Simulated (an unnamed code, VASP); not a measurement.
## NbAs: VASP beside the unnamed code

```xyz
2
Lattice="0.0000 2.4815 2.4815 2.4815 0.0000 2.4815 2.4815 2.4815 0.0000" Properties=species:S:1:pos:R:3 pbc="T T T"
Nb    0.0000    0.0000    0.0000
As    2.4815    2.4815    2.4815
```

Change from the starting cell: volume scaled by 0.88, LAPW.

Alike in both runs: task single point; functional LDA; k mesh 14 × 14 × 14; occupations fermi-dirac, width 0.05 eV; no spin polarisation.

|  | VASP | unnamed code |
| --- | --- | --- |
| version | VASP 6.6.1 | unnamed code |
| potentials or method | VASP PAW LDA potentials, release 64 (Nb_sv, As), cutoff 500 eV | all-electron LAPW, scalar-relativistic |

The unnamed code gave:

- pressure (GPa): 28.1

Task: What did VASP give for the same quantities?

Result: Pressure (GPa): 28.7.

LDA's correlation is that of Perdew and Zunger in VASP and of Perdew and Wang (1992) in the unnamed code. Both programs put the cell under a high pressure, so it lies far from rest at this level. The unnamed code ran all-electron here, and VASP with PAW potentials.

Time and hardware:

- unnamed code: 39 s of wall time on 1 thread of an Arm Neoverse V1, started by `dft run input.yaml --threads 1 --pin off --max-ram 2048MiB --backend cpu --events-out ev --progress --plain --runs-dir out`.

Each run was timed once on a host shared with other jobs, which can slow it. A time includes anything else that the run computed. The unnamed code was a development build. These times show the scale of the cost.
